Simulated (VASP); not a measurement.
# TiAl3 (Pm-3m) in VASP: single point with LDA

Aim: the single point of TiAl3 with LDA.

Program: VASP 6.6.1. These are calculated values, not measurements. Logs are shortened: lines on timing, memory, paths and dates and some standing lists are left out, and cuts for length are marked.

## Step 1: The cell of the first run

The structure is cubic, space group Pm-3m (No. 221). The conventional cell has a = 3.956 Å, b = 3.956 Å, c = 3.956 Å, α = 90.00°, β = 90.00°, γ = 90.00°. Within 3.7 Å of Ti (site symmetry m-3m) lie 12 Al at 2.80 Å. Within 3.7 Å of Al (site symmetry 4/mmm) lie 4 Ti at 2.80 Å and 8 Al at 2.80 Å.

## Step 2: Single point, LDA

The input, INCAR:

```
SYSTEM = TiAl3
ALGO = Normal ; EDIFF = 1E-6
ENCUT = 500 ; GGA_COMPAT = .False.
ISIF = 2 ; ISMEAR = 1
LASPH = .True. ; LCHARG = .True.
LELF = .True. ; LREAL = .False.
LVHAR = .True. ; LWAVE = .False.
NBANDS = 18 ; NELM = 120
PREC = Accurate ; SIGMA = 0.1
```

The input, KPOINTS:

```
k-points
0
Gamma
  5 5 5
  0 0 0
```

The input, POSCAR:

```
TiAl3
1.0
    3.9556712500      0.0000000000      0.0000000000
    0.0000000000      3.9556712500      0.0000000000
    0.0000000000      0.0000000000      3.9556712500
Ti Al
1 3
Direct
    0.0000000000      0.0000000000      0.0000000000
    0.5000000000      0.5000000000      0.0000000000
    0.5000000000      0.0000000000      0.5000000000
    0.0000000000      0.5000000000      0.5000000000
```

Potentials or basis: VASP PAW LDA potentials, release 64 (Ti_sv, Al).

The run is started by

```bash
cat potpaw_LDA.64/Ti_sv/POTCAR potpaw_LDA.64/Al/POTCAR > POTCAR
mpirun -np 1 vasp_std > vasp.out
```

OUTCAR:

```text
SYSTEM = TiAl3
   EDIFF = 1E-6
   ENCUT = 500
   ISIF = 2
   ISMEAR = 1
   LASPH = .True.
   LREAL = .False.
   NELM = 120
   PREC = Accurate

 ion  position               nearest neighbor table
   1  0.000  0.000  0.000-   2 2.80   3 2.80   4 2.80   3 2.80   4 2.80   2 2.80   4 2.80   4 2.80
                             2 2.80   3 2.80   3 2.80   2 2.80
   2  0.500  0.500  0.000-   1 2.80   3 2.80   4 2.80   3 2.80   4 2.80   1 2.80   3 2.80   3 2.80
                             1 2.80   4 2.80   4 2.80   1 2.80
   3  0.500  0.000  0.500-   1 2.80   2 2.80   4 2.80   1 2.80   2 2.80   2 2.80   4 2.80   2 2.80
                             1 2.80   4 2.80   1 2.80   4 2.80
   4  0.000  0.500  0.500-   1 2.80   2 2.80   3 2.80   1 2.80   2 2.80   1 2.80   3 2.80   1 2.80
                             2 2.80   3 2.80   2 2.80   3 2.80

  LATTYP: Found a simple cubic cell.
 ALAT       =     3.9556712500

  Lattice vectors:

 A1 = (   3.9556712500,   0.0000000000,   0.0000000000)
 A2 = (   0.0000000000,   3.9556712500,   0.0000000000)
 A3 = (   0.0000000000,   0.0000000000,   3.9556712500)

Analysis of symmetry for initial positions (statically):
=====================================================================
 Subroutine PRICEL returns:
 Original cell was already a primitive cell.

 Routine SETGRP: Setting up the symmetry group for a
 simple cubic supercell.

 Subroutine GETGRP returns: Found 48 space group operations
 (whereof 48 operations were pure point group operations)
 out of a pool of 48 trial point group operations.

The static configuration has the point symmetry O_h .

Analysis of symmetry for dynamics (positions and initial velocities):
=====================================================================
 Subroutine PRICEL returns:
 Original cell was already a primitive cell.

 Routine SETGRP: Setting up the symmetry group for a
 simple cubic supercell.

 Subroutine GETGRP returns: Found 48 space group operations
 (whereof 48 operations were pure point group operations)
 out of a pool of 48 trial point group operations.

The dynamic configuration has the point symmetry O_h .

 Subroutine INISYM returns: Found 48 space group operations
 (whereof 48 operations are pure point group operations),
 and found     1 'primitive' translations

----------------------------------------------------------------------------------------

                                     Primitive cell

  volume of cell :      61.8957

  direct lattice vectors                    reciprocal lattice vectors
     3.955671250  0.000000000  0.000000000     0.252801595  0.000000000  0.000000000
     0.000000000  3.955671250  0.000000000     0.000000000  0.252801595  0.000000000
     0.000000000  0.000000000  3.955671250     0.000000000  0.000000000  0.252801595

  length of vectors
     3.955671250  3.955671250  3.955671250     0.252801595  0.252801595  0.252801595

  position of ions in fractional coordinates (direct lattice)
     0.000000000  0.000000000  0.000000000
     0.500000000  0.500000000  0.000000000
     0.500000000  0.000000000  0.500000000
     0.000000000  0.500000000  0.500000000

  ion indices of the primitive-cell ions
   primitive index   ion index
                 1           1
                 2           2
                 3           3
                 4           4

----------------------------------------------------------------------------------------

 KPOINTS: k-points

Automatic generation of k-mesh.
 Grid dimensions read from file:
 generate k-points for:    5    5    5

 Generating k-lattice:

  Cartesian coordinates                     Fractional coordinates (reciprocal lattice)
     0.050560319  0.000000000  0.000000000     0.200000000  0.000000000  0.000000000
     0.000000000  0.050560319  0.000000000     0.000000000  0.200000000  0.000000000
     0.000000000  0.000000000  0.050560319     0.000000000  0.000000000  0.200000000

  Length of vectors
     0.050560319  0.050560319  0.050560319

  Shift w.r.t. Gamma in fractional coordinates (k-lattice)
     0.000000000  0.000000000  0.000000000

 Subroutine IBZKPT returns following result:
 ===========================================

 Found     10 irreducible k-points:

 Following reciprocal coordinates:
            Coordinates               Weight
  0.000000  0.000000  0.000000      1.000000
  0.200000  0.000000  0.000000      6.000000
  0.400000  0.000000  0.000000      6.000000
  0.200000  0.200000  0.000000     12.000000
  0.400000  0.200000  0.000000     24.000000
  0.400000  0.400000  0.000000     12.000000
  0.200000  0.200000  0.200000      8.000000
  0.400000  0.200000  0.200000     24.000000
  0.400000  0.400000  0.200000     24.000000
  0.400000  0.400000  0.400000      8.000000
   k-points           NKPTS =     10   k-points in BZ     NKDIM =     10   number of bands    NBANDS=     18
   number of dos      NEDOS =    301   number of ions     NIONS =      4
   total plane-waves  NPLWV =  27000
   dimension x,y,z NGX =    30 NGY =   30 NGZ =   30
   dimension x,y,z NGXF=    60 NGYF=   60 NGZF=   60
   ions per type =               1   3
   NGX,Y,Z   is equivalent  to a cutoff of  12.61, 12.61, 12.61 a.u.
   NGXF,Y,Z  is equivalent  to a cutoff of  25.22, 25.22, 25.22 a.u.
 SYSTEM =  TiAl3
   PREC   = accura    normal or accurate (medium, high low for compatibility)
   ISTART =      0    job   : 0-new  1-cont  2-samecut
   ICHARG =      2    charge: 1-file 2-atom 10-const
   ISPIN  =      1    spin polarized calculation?
   LNONCOLLINEAR =      F non collinear calculations
   LSORBIT =      F    spin-orbit coupling
   LASPH  =      T    aspherical Exc in radial PAW
   ENCUT  =  500.0 eV  36.75 Ry    6.06 a.u.   7.21  7.21  7.21*2*pi/ulx,y,z
   NELM   =    120;   NELMIN=  2; NELMDL= -5     # of ELM steps
   EDIFF  = 0.1E-05   stopping-criterion for ELM
   LREAL  =      F    real-space projection
   EDIFFG = 0.1E-04   stopping-criterion for IOM
   NSW    =      0    number of steps for IOM
   IBRION =     -1    ionic relax: 0-MD 1-quasi-New 2-CG
   NFREE  =      0    steps in history (QN), initial steepest desc. (CG)
   ISIF   =      2    stress and relaxation
   ISYM   =      2    0-nonsym 1-usesym 2-fastsym
   POTIM  = 0.5000    time-step for ionic-motion
   TEBEG  =    0.0;   TEEND  =   0.0 temperature during run
   PSTRESS=    0.0 pullay stress
   NELECT =      21.0000    total number of electrons
   NUPDOWN=      -1.0000    fix difference up-down
   EMIN   =  10.00;   EMAX   =-10.00  energy-range for DOS
   EFERMI =   0.00;   METHOD = LEGACY
   ISMEAR =     1;   SIGMA  =   0.10  broadening in eV -4-tet -1-fermi 0-gaus
   EFERMI_NEDOS =   21; number of points for ismear=-14 and -15
   IALGO  =     38    algorithm
   IMIX   =      4    mixing-type and parameters
     AMIX     =   0.40;   BMIX     =  1.00
     AMIX_MAG =   1.60;   BMIX_MAG =  1.00
  volume/ion in A,a.u.               =      15.47       104.42
  Fermi-wavevector in a.u.,A,eV,Ry     =   1.141811  2.157711 17.738371  1.303733
  Thomas-Fermi vector in A             =   2.278511
   LORBIT       =      0    0 simple, 1 ext, 2 COOP (PROOUT), +10 PAW based schemes
   GGA     = CA    functional components
   LHFCALC =     F    Hartree Fock is set to
   AEXX    =    0.0000 exact exchange contribution
   IVDW    =     0    specifies the selected vdW correction
   LEPSILON=     F    determine dielectric tensor
   LRPA    =     F    only Hartree local field effects (RPA)
 non-spin polarized calculation
 Methfessel and Paxton  Order N= 1 SIGMA  =   0.10
  energy-cutoff  :      500.00
  volume of cell :       61.90
 maximum number of plane-waves:      1594
 NGX is ok and might be reduce to    30

 number of electron      20.9999997 magnetization

 Free energy of the ion-electron system (eV)
  ---------------------------------------------------
  ext. energy  EPLUGINS =         0.00000000
  ---------------------------------------------------
  free energy    TOTEN  =       -22.69183902 eV

  energy without entropy =      -22.68809643  energy(sigma->0) =      -22.69059149

 E-fermi :   8.8787     XC(G=0): -11.0245

 val. band max:        8.8761346213   @ k =   0.4000   0.2000   0.0000
 cond. band min:       9.0188311772   @ k =   0.0000   0.0000   0.0000
 fundamental gap:      0.1426965560
 Fermi energy:         8.8787035507

 k-point     1 :       0.0000    0.0000    0.0000
  band No.  band energies     occupation
      1     -47.3983      2.00000
      2     -24.0863      2.00000
      3     -24.0863      2.00000
      4     -24.0863      2.00000
      5      -1.8896      2.00000
      6       5.7816      2.00000
[... 10 lines left out ...]
     17      14.5618      0.00000
     18      14.5618      0.00000

 k-point     2 :       0.2000    0.0000    0.0000
  band No.  band energies     occupation
      1     -47.3980      2.00000
      2     -24.0936      2.00000
      3     -24.0858      2.00000
      4     -24.0858      2.00000
      5      -1.5040      2.00000
      6       3.8774      2.00000
[... 10 lines left out ...]
     17      13.7953      0.00000
     18      13.7953      0.00000

 k-point     3 :       0.4000    0.0000    0.0000
  band No.  band energies     occupation
      1     -47.3975      2.00000
      2     -24.1054      2.00000
      3     -24.0850      2.00000
      4     -24.0850      2.00000
      5      -0.4089      2.00000
      6       1.5993      2.00000
[... 10 lines left out ...]
     17      12.2690      0.00000
     18      14.2817      0.00000

 k-point     4 :       0.2000    0.2000    0.0000
  band No.  band energies     occupation
      1     -47.3977      2.00000
      2     -24.0932      2.00000
      3     -24.0927      2.00000
      4     -24.0853      2.00000
      5      -1.1266      2.00000
      6       4.0640      2.00000
[... 81 lines left out ...]
      4     -24.0909      2.00000
      5       0.2814      2.00000
      6       2.2894      2.00000
[... 10 lines left out ...]
     17      13.6815      0.00000
     18      14.1905      0.00000

 k-point     9 :       0.4000    0.4000    0.2000
  band No.  band energies     occupation
      1     -47.3965      2.00000
      2     -24.1023      2.00000
      3     -24.1021      2.00000
      4     -24.0902      2.00000
      5       1.2309      2.00000
      6       3.1637      2.00000
[... 10 lines left out ...]
     17      13.0082      0.00000
     18      14.9628      0.00000

 k-point    10 :       0.4000    0.4000    0.4000
  band No.  band energies     occupation
      1     -47.3960      2.00000
      2     -24.1010      2.00000
      3     -24.1007      2.00000
      4     -24.1007      2.00000
      5       2.1666      2.00000
      6       3.7339      2.00000
[... 10 lines left out ...]
     17      11.9573      0.00000
     18      17.9042      0.00000

------------------------ aborting loop because EDIFF is reached ----------------------------------------

  FORCE on cell =-STRESS in cart. coord.  units (eV):
  Direction    XX          YY          ZZ          XY          YZ          ZX
  --------------------------------------------------------------------------------------
  -------------------------------------------------------------------------------------
  Total       -1.3193479     -1.3193479     -1.3193479      0.0000000      0.0000000      0.0000000
  in kB      -34.1514645    -34.1514645    -34.1514645      0.0000000      0.0000000      0.0000000
  external PRESSURE =     -34.1514645 kB  Pullay stress =       0.0000000 kB

 VOLUME and BASIS-vectors are now :
 -----------------------------------------------------------------------------
  energy-cutoff  :      500.00
  volume of cell :       61.90
      direct lattice vectors                 reciprocal lattice vectors
     3.955671250  0.000000000  0.000000000     0.252801595  0.000000000  0.000000000
     0.000000000  3.955671250  0.000000000     0.000000000  0.252801595  0.000000000
     0.000000000  0.000000000  3.955671250     0.000000000  0.000000000  0.252801595

 POSITION                                       TOTAL-FORCE (eV/Angst)
 -----------------------------------------------------------------------------------
      0.00000      0.00000      0.00000         0.000000      0.000000      0.000000
      1.97784      1.97784      0.00000         0.000000      0.000000      0.000000
      1.97784      0.00000      1.97784         0.000000      0.000000      0.000000
      0.00000      1.97784      1.97784         0.000000      0.000000      0.000000
 -----------------------------------------------------------------------------------
    total drift:                                0.000000     -0.000000      0.000000

  FREE ENERGIE OF THE ION-ELECTRON SYSTEM (eV)
  ---------------------------------------------------
  free  energy   TOTEN  =       -22.6918390209 eV

  energy  without entropy=      -22.6880964261  energy(sigma->0) =      -22.69059149
```

Run time: 11 s. Hardware: 1 thread of Intel Xeon 8481C, shared host; peak memory 0.15 GiB.

Results:

```
Free energy            : -22.6918 eV
Pressure               : -3.4 GPa
Band gap on the k mesh : zero (an odd number of electrons rules out a gap without spin polarisation)
```

Caveat: the cell stands under tension.

The gap in the log of VASP goes by the Fermi energy; the results here count the filled bands.